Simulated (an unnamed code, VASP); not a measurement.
**Y in VASP and in the unnamed code**

```
CELL_PARAMETERS angstrom
-1.04363 2.08727 2.08727
2.08727 -1.04363 2.08727
2.08727 2.08727 -1.04363
ATOMIC_POSITIONS crystal
Y 0.00000 0.00000 0.00000
```

Alike in both runs: task single point; functional LDA; k mesh 18 × 18 × 18; occupations gaussian, width 0.15 eV; no spin polarisation.

|  | VASP | unnamed code |
| --- | --- | --- |
| version | VASP 6.6.1 | unnamed code |
| potentials or method | VASP PAW LDA potentials, release 64 (Y_sv) | scalar-relativistic, plane waves, PAW |
| plane-wave cutoff (eV) | 520 | 420 |
| valence electrons in the cell | 11 | 11 |

```csv
,VASP,unnamed code,unnamed code less VASP
gap on the k mesh at the Fermi level (eV),none,none,-
pressure (GPa),-0.1,0.0,+0.08
```

LDA's correlation is that of Perdew and Zunger in VASP and of Perdew and Wang (1992) in the unnamed code. A gap of «none» marks a metal or a gap that the smearing closes.
